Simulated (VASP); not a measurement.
# TaNbCN (R3m) in VASP: single point with LDA

Aim: the single point of TaNbCN with LDA.

Program: VASP 6.6.1. These are calculated values, not measurements. Logs are shortened: lines on timing, memory, paths and dates and some standing lists are left out, and cuts for length are marked.

## 1. The cell of the first run

The structure is trigonal, space group R3m (No. 160). Conventional cell: a = 3.165 Å, b = 3.165 Å, c = 15.575 Å, α = 90.00°, β = 90.00°, γ = 120.00°. Within 3.2 Å of Ta (site symmetry 3m) lie 3 C at 2.17 Å and 3 N at 2.26 Å and 3 Nb at 3.01 Å and 6 Ta at 3.16 Å. Within 3.2 Å of Nb (site symmetry 3m) lie 3 C at 2.19 Å and 3 N at 2.35 Å and 3 Ta at 3.01 Å and 6 Nb at 3.16 Å. Within 2.9 Å of C (site symmetry 3m) lie 3 Ta at 2.17 Å and 3 Nb at 2.19 Å. N (site symmetry 3m) has 3 Ta at 2.26 Å and 3 Nb at 2.35 Å and 6 C at 3.10 to 3.25 Å and 6 N at 3.16 Å within 3.3 Å.

## 2. Single point, LDA

Input file INCAR:

```
SYSTEM = TaNbCN
PREC = Accurate
ENCUT = 600
EDIFF = 1E-6
ISMEAR = -1
SIGMA = 0.01
LREAL = .FALSE.
LASPH = .TRUE.
NELM = 120
ALGO = Normal
ISIF = 2
LWAVE = .FALSE.
LCHARG = .FALSE.
GGA = CA
NBANDS = 24
GGA_COMPAT = .FALSE.
```

Input file KPOINTS:

```
Automatic mesh
0
G
  7 7 7
  0 0 0
```

Input file POSCAR:

```
TaNbCN
1.0
    1.5824520000      0.9136290000      5.1917770000
   -1.5824520000      0.9136290000      5.1917770000
    0.0000000000     -1.8272580000      5.1917770000
Ta Nb C N
1 1 1 1
Direct
    0.2559020000      0.2559020000      0.2559020000
    0.7424510000      0.7424510000      0.7424510000
    0.9977170000      0.9977170000      0.9977170000
    0.5039310000      0.5039310000      0.5039310000
```

Potentials or basis: VASP PAW LDA potentials, release 64 (Ta_pv, Nb_sv, C, N).

Launch:

```sh
cat potpaw_LDA.64/Ta_pv/POTCAR potpaw_LDA.64/Nb_sv/POTCAR potpaw_LDA.64/C/POTCAR potpaw_LDA.64/N/POTCAR > POTCAR
mpirun -np 1 vasp_std > vasp.out
```

OUTCAR:

```text
SYSTEM = TaNbCN
   PREC = Accurate
   ENCUT = 600
   EDIFF = 1E-6
   ISMEAR = -1
   LREAL = .FALSE.
   LASPH = .TRUE.
   NELM = 120
   ISIF = 2
   GGA = CA

 ion  position               nearest neighbor table
   1  0.256  0.256  0.256-   3 2.17   3 2.17   3 2.17   4 2.26   4 2.26   4 2.26   2 3.01   2 3.01
                             2 3.01
   2  0.742  0.742  0.742-   3 2.19   3 2.19   3 2.19   4 2.35   4 2.35   4 2.35   1 3.01   1 3.01
                             1 3.01
   3  0.998  0.998  0.998-   1 2.17   1 2.17   1 2.17   2 2.19   2 2.19   2 2.19
   4  0.504  0.504  0.504-   1 2.26   1 2.26   1 2.26   2 2.35   2 2.35   2 2.35

  LATTYP: Found a trigonal (rhomboedric) cell.
 ALAT       =     5.5039459209
 COS(alpha) =     0.8346733862

  Lattice vectors:

 A1 = (   1.5824520000,   0.9136290000,   5.1917770000)
 A2 = (  -1.5824520000,   0.9136290000,   5.1917770000)
 A3 = (   0.0000000000,  -1.8272580000,   5.1917770000)

Analysis of symmetry for initial positions (statically):
=====================================================================
 Subroutine PRICEL returns:
 Original cell was already a primitive cell.

 Routine SETGRP: Setting up the symmetry group for a
 trigonal (rhombohedral) supercell.

 Subroutine GETGRP returns: Found  6 space group operations
 (whereof  6 operations were pure point group operations)
 out of a pool of 12 trial point group operations.

The static configuration has the point symmetry C_3v.

Analysis of symmetry for dynamics (positions and initial velocities):
=====================================================================
 Subroutine PRICEL returns:
 Original cell was already a primitive cell.

 Routine SETGRP: Setting up the symmetry group for a
 trigonal (rhombohedral) supercell.

 Subroutine GETGRP returns: Found  6 space group operations
 (whereof  6 operations were pure point group operations)
 out of a pool of 12 trial point group operations.

The dynamic configuration has the point symmetry C_3v.

 Subroutine INISYM returns: Found  6 space group operations
 (whereof  6 operations are pure point group operations),
 and found     1 'primitive' translations

----------------------------------------------------------------------------------------

                                     Primitive cell

  volume of cell :      45.0368

  direct lattice vectors                    reciprocal lattice vectors
     1.582452000  0.913629000  5.191777000     0.315965350  0.182422697  0.064204093
    -1.582452000  0.913629000  5.191777000    -0.315965350  0.182422697  0.064204093
     0.000000000 -1.827258000  5.191777000     0.000000000 -0.364845395  0.064204093

  length of vectors
     5.503945921  5.503945921  5.503945877     0.370451493  0.370451493  0.370451519

  position of ions in fractional coordinates (direct lattice)
     0.255902000  0.255902000  0.255902000
     0.742451000  0.742451000  0.742451000
     0.997717000  0.997717000  0.997717000
     0.503931000  0.503931000  0.503931000

  ion indices of the primitive-cell ions
   primitive index   ion index
                 1           1
                 2           2
                 3           3
                 4           4

----------------------------------------------------------------------------------------

 KPOINTS: Automatic mesh

Automatic generation of k-mesh.
 Grid dimensions read from file:
 generate k-points for:    7    7    7

 Generating k-lattice:

  Cartesian coordinates                     Fractional coordinates (reciprocal lattice)
     0.045137907  0.026060385  0.009172013     0.142857143  0.000000000 -0.000000000
    -0.045137907  0.026060385  0.009172013     0.000000000  0.142857143 -0.000000000
     0.000000000 -0.052120771  0.009172013    -0.000000000 -0.000000000  0.142857143

  Length of vectors
     0.052921642  0.052921642  0.052921646

  Shift w.r.t. Gamma in fractional coordinates (k-lattice)
     0.000000000  0.000000000  0.000000000

 Subroutine IBZKPT returns following result:
 ===========================================

 Found     44 irreducible k-points:

 Following reciprocal coordinates:
            Coordinates               Weight
  0.000000  0.000000  0.000000      1.000000
  0.142857  0.000000  0.000000      6.000000
  0.285714  0.000000  0.000000      6.000000
  0.428571  0.000000 -0.000000      6.000000
  0.142857  0.142857  0.000000      6.000000
  0.285714  0.142857 -0.000000     12.000000
[... 16 lines left out ...]
  0.285714  0.285714  0.142857      6.000000
  0.428571  0.285714  0.142857     12.000000
 [... further k-points ...]
   k-points           NKPTS =     44   k-points in BZ     NKDIM =     44   number of bands    NBANDS=     24
   number of dos      NEDOS =    301   number of ions     NIONS =      4
   total plane-waves  NPLWV = 110592
   dimension x,y,z NGX =    48 NGY =   48 NGZ =   48
   dimension x,y,z NGXF=    96 NGYF=   96 NGZF=   96
   ions per type =               1   1   1   1
   NGX,Y,Z   is equivalent  to a cutoff of  14.50, 14.50, 14.50 a.u.
   NGXF,Y,Z  is equivalent  to a cutoff of  29.00, 29.00, 29.00 a.u.
 SYSTEM =  TaNbCN
   PREC   = accura    normal or accurate (medium, high low for compatibility)
   ISTART =      0    job   : 0-new  1-cont  2-samecut
   ICHARG =      2    charge: 1-file 2-atom 10-const
   ISPIN  =      1    spin polarized calculation?
   LNONCOLLINEAR =      F non collinear calculations
   LSORBIT =      F    spin-orbit coupling
   LASPH  =      T    aspherical Exc in radial PAW
   ENCUT  =  600.0 eV  44.10 Ry    6.64 a.u.  10.99 10.99 10.99*2*pi/ulx,y,z
   NELM   =    120;   NELMIN=  2; NELMDL= -5     # of ELM steps
   EDIFF  = 0.1E-05   stopping-criterion for ELM
   LREAL  =      F    real-space projection
   EDIFFG = 0.1E-04   stopping-criterion for IOM
   NSW    =      0    number of steps for IOM
   IBRION =     -1    ionic relax: 0-MD 1-quasi-New 2-CG
   NFREE  =      0    steps in history (QN), initial steepest desc. (CG)
   ISIF   =      2    stress and relaxation
   ISYM   =      2    0-nonsym 1-usesym 2-fastsym
   POTIM  = 0.5000    time-step for ionic-motion
   TEBEG  =    0.0;   TEEND  =   0.0 temperature during run
   PSTRESS=    0.0 pullay stress
   NELECT =      33.0000    total number of electrons
   NUPDOWN=      -1.0000    fix difference up-down
   EMIN   =  10.00;   EMAX   =-10.00  energy-range for DOS
   EFERMI =   0.00;   METHOD = LEGACY
   ISMEAR =    -1;   SIGMA  =   0.01  broadening in eV -4-tet -1-fermi 0-gaus
   EFERMI_NEDOS =   21; number of points for ismear=-14 and -15
   IALGO  =     38    algorithm
   IMIX   =      4    mixing-type and parameters
     AMIX     =   0.40;   BMIX     =  1.00
     AMIX_MAG =   1.60;   BMIX_MAG =  1.00
  volume/ion in A,a.u.               =      11.26        75.98
  Fermi-wavevector in a.u.,A,eV,Ry     =   1.475900  2.789046 29.637307  2.178281
  Thomas-Fermi vector in A             =   2.590493
   LORBIT       =      0    0 simple, 1 ext, 2 COOP (PROOUT), +10 PAW based schemes
   GGA     = CA    functional components
   LHFCALC =     F    Hartree Fock is set to
   AEXX    =    0.0000 exact exchange contribution
   IVDW    =     0    specifies the selected vdW correction
   LEPSILON=     F    determine dielectric tensor
   LRPA    =     F    only Hartree local field effects (RPA)
 non-spin polarized calculation
  energy-cutoff  :      600.00
  volume of cell :       45.04
 maximum number of plane-waves:      1518
 NGX is ok and might be reduce to    48
   NGX = 21   NGY = 21   NGZ = 21

 number of electron      33.0000000 magnetization

 Free energy of the ion-electron system (eV)
  ---------------------------------------------------
  ext. energy  EPLUGINS =         0.00000000
  ---------------------------------------------------
  free energy    TOTEN  =       -47.02512330 eV

  energy without entropy =      -47.02445390  energy(sigma->0) =      -47.02478860

 E-fermi :  10.3569     XC(G=0): -13.2719

 val. band max:       10.3561279375   @ k =  -0.4286   0.2857   0.1429
 cond. band min:      10.3701557168   @ k =   0.2857   0.1429   0.1429
 fundamental gap:      0.0140277793
 Fermi energy:        10.3569478631

 k-point     1 :       0.0000    0.0000    0.0000
  band No.  band energies     occupation
      1     -45.2678      2.00000
      2     -25.1837      2.00000
      3     -24.8105      2.00000
      4     -24.8105      2.00000
      5     -21.6147      2.00000
      6     -21.2193      2.00000
[... 16 lines left out ...]
     23      13.4243      0.00000
     24      14.3701      0.00000

 k-point     2 :       0.1429    0.0000    0.0000
  band No.  band energies     occupation
      1     -45.2545      2.00000
      2     -25.1590      2.00000
      3     -24.9158      2.00000
      4     -24.8340      2.00000
      5     -21.6014      2.00000
      6     -21.3429      2.00000
[... 16 lines left out ...]
     23      13.5787      0.00000
     24      15.8045      0.00000

 k-point     3 :       0.2857    0.0000    0.0000
  band No.  band energies     occupation
      1     -45.2244      2.00000
      2     -25.1478      2.00000
      3     -25.1007      2.00000
      4     -24.8866      2.00000
      5     -21.6128      2.00000
      6     -21.5694      2.00000
[... 16 lines left out ...]
     23      14.3367      0.00000
     24      16.4274      0.00000

 k-point     4 :       0.4286    0.0000   -0.0000
  band No.  band energies     occupation
      1     -45.2002      2.00000
      2     -25.3233      2.00000
      3     -25.0575      2.00000
      4     -24.9282      2.00000
      5     -21.8189      2.00000
      6     -21.5454      2.00000
[... 16 lines left out ...]
     23      14.7215      0.00000
     24      16.6555      0.00000

 k-point     5 :       0.1429    0.1429    0.0000
  band No.  band energies     occupation
      1     -45.2545      2.00000
      2     -25.1578      2.00000
      3     -24.9160      2.00000
      4     -24.8343      2.00000
      5     -21.6037      2.00000
      6     -21.3423      2.00000
[... 451 lines left out ...]
 k-point    22 :      -0.1429    0.1429    0.1429
  band No.  band energies     occupation
      1     -45.2244      2.00000
      2     -25.1479      2.00000
      3     -25.1043      2.00000
      4     -24.8870      2.00000
      5     -21.6141      2.00000
      6     -21.5615      2.00000
[... 16 lines left out ...]
     23      15.0294      0.00000
     24      16.7543      0.00000

 k-point    23 :       0.2857    0.2857    0.1429
  band No.  band energies     occupation
      1     -45.2546      2.00000
      2     -25.1489      2.00000
      3     -24.9169      2.00000
      4     -24.8344      2.00000
      5     -21.6196      2.00000
      6     -21.3409      2.00000
[... 16 lines left out ...]
     23      13.5289      0.00000
     24      16.2129      0.00000

 k-point    24 :       0.4286    0.2857    0.1429
  band No.  band energies     occupation
      1     -45.2329      2.00000
      2     -25.1138      2.00000
      3     -25.0695      2.00000
      4     -24.8879      2.00000
      5     -21.5911      2.00000
      6     -21.5141      2.00000
[... 16 lines left out ...]
     23      14.1834      0.00000
     24      16.0188      0.00000

 [... further k-points ...]
[... 5 lines left out ...]
  --------------------------------------------------------------------------------------
  -------------------------------------------------------------------------------------
  Total       -4.3744815     -4.3744807     -4.6358899      0.0000000      0.0000000     -0.0000000
  in kB     -155.6214533   -155.6214232   -164.9210133      0.0000000      0.0000000     -0.0000000
  external PRESSURE =    -158.7212966 kB  Pullay stress =       0.0000000 kB

 VOLUME and BASIS-vectors are now :
 -----------------------------------------------------------------------------
  energy-cutoff  :      600.00
  volume of cell :       45.04
      direct lattice vectors                 reciprocal lattice vectors
     1.582452000  0.913629000  5.191777000     0.315965350  0.182422697  0.064204093
    -1.582452000  0.913629000  5.191777000    -0.315965350  0.182422697  0.064204093
     0.000000000 -1.827258000  5.191777000     0.000000000 -0.364845395  0.064204093

 POSITION                                       TOTAL-FORCE (eV/Angst)
 -----------------------------------------------------------------------------------
      0.00000      0.00000      3.98576         0.000000     -0.000000     -0.050958
      0.00000      0.00000     11.56392         0.000000     -0.000000      0.005680
      0.00000      0.00000     15.53977         0.000000      0.000000      0.261608
      0.00000      0.00000      7.84889         0.000000     -0.000000     -0.216329
 -----------------------------------------------------------------------------------
    total drift:                                0.000000      0.000001     -0.000389

  FREE ENERGIE OF THE ION-ELECTRON SYSTEM (eV)
  ---------------------------------------------------
  free  energy   TOTEN  =       -47.0251232980 eV

  energy  without entropy=      -47.0244538984  energy(sigma->0) =      -47.02478860
```

Run time: 1.9 min. Hardware: 1 thread of Intel Xeon 8481C, shared host; peak memory 0.32 GiB.

What came out:

```yaml
Free_energy: -47.0251 eV
Pressure: -15.9 GPa
Largest_force: 0.262 eV/Å
Band_gap_on_the_k_mesh: zero (an odd number of electrons rules out a gap without spin polarisation)
```

Forces on the atoms (eV/Å):
```
Ta   0.000  0.000 -0.051
Nb   0.000  0.000  0.006
C    0.000  0.000  0.262
N    0.000  0.000 -0.216
```

Stress tensor (GPa, compression positive):
```
-15.56   0.00   0.00
  0.00 -15.56   0.00
  0.00   0.00 -16.49
```

Caveat: the cell stands under tension; spin-orbit coupling is left out, which moves the levels of the heavy elements; an odd number of electrons without spin polarisation forces a metal; a magnetic or distorted state may lie lower.
